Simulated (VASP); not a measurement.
CaF2: single point with LDA

The system is CaF2.

```
CELL_PARAMETERS angstrom
-0.09103 2.68548 2.68548
2.68548 -0.09103 2.68548
2.68548 2.68548 -0.09103
ATOMIC_POSITIONS crystal
Ca 0.00000 0.00000 0.00000
F 0.25000 0.25000 0.25000
F 0.75000 0.75000 0.75000
```

```
Program             : VASP 6.6.1
Task                : single point
Functional          : LDA
Potentials or basis : VASP PAW LDA potentials, release 64 (Ca_sv, F)
Cutoff              : 600 eV
k mesh              : 6 × 6 × 6
Occupations         : gaussian, width 0.02 eV
Spin                : no spin polarisation
```

```json
{
 "Pressure": "-5.8 GPa",
 "Largest force": "0.154 eV/Å",
 "Band gap on the k mesh": "6.91 eV (least direct gap 7.16 eV)"
}
```

Forces in eV/Å, atoms in the order of the input:
```
Ca   0.000  0.000  0.000
F    0.089  0.089  0.089
F   -0.089 -0.089 -0.089
```

Stress tensor (GPa, compression positive):
```
-5.81  1.44  1.44
 1.44 -5.81  1.44
 1.44  1.44 -5.81
```

Levels at points of the mesh, in eV from the valence-band top:
```csv
k point,band 10,band 11,band 12,band 13,band 14,band 15
"(0.00, 0.00, 0.00)",-0.28,-0.25,-0.25,6.91,9.05,9.05
"(0.50, 0.00, 0.00)",-1.29,-0.87,-0.80,9.15,9.38,9.64
"(0.50, 0.50, 0.00)",-0.46,-0.30,0.00,7.88,9.43,10.04
"(0.50, 0.50, 0.50)",-1.22,-0.87,-0.87,9.30,9.30,9.72
```

It took 50 s on 1 thread of Intel Xeon 8259CL, with other jobs on the host, peak memory 0.16 GiB.

Caveat: the cell stands under tension. A k mesh can miss the band edges.
